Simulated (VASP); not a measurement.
Runs of VASP 6.6.1 on GaSb (zincblende type). The structure is that of space group F-43m (No. 216), or close to it. The cells are those of the table. 

```csv
cell,k mesh,smearing,gap on the mesh (eV),pressure (GPa)
"a = 4.394 Å, angles 60.0°, 2 atoms",15 × 15 × 15,methfessel-paxton 0.15 eV,none,0.1
"a = 3.939 Å, angles 60.0°, 2 atoms",12 × 12 × 12,fermi-dirac 0.05 eV,0.30,(a)
"a = 4.394 Å, angles 60.0°, 2 atoms",12 × 12 × 12,fermi-dirac 0.05 eV,none,0.1
"a = 3.787 Å, angles 60.0°, 2 atoms",12 × 12 × 12,fermi-dirac 0.05 eV,none,56.7
"a = 4.305 Å, angles 60.0°, 2 atoms",12 × 12 × 12,fermi-dirac 0.05 eV,0.14,(b)
```

Alike in all rows: task single point; level PBE; potentials or basis VASP PAW PBE potentials, release 64 (Ga_d, Sb); no spin polarisation; cutoff (eV) 500.

Question: Estimate the missing entries.

Answer: (a) 32.0; (b) 3.3.

Caveats: semilocal functionals underestimate gaps, and a narrow one can read as zero; spin-orbit coupling is left out, which moves the levels of the heavy elements; the cell stands under pressure (at least some runs).

A k mesh can miss the band edges, and the runs leave out spin-orbit coupling on Ga, Sb.

A gap of «none» marks levels without a gap at the run's occupations.

Run times: 5 timed runs behind this (PBE single point; inputs of 2 atoms) needed 15 to 51 s of wall time each (median 44 s), on one MPI rank of Intel Xeon (Emerald Rapids) or Intel Xeon 8481C. Launch command: `mpirun -np 1 vasp_std > vasp.out`. The hosts were shared, so the times are rough.
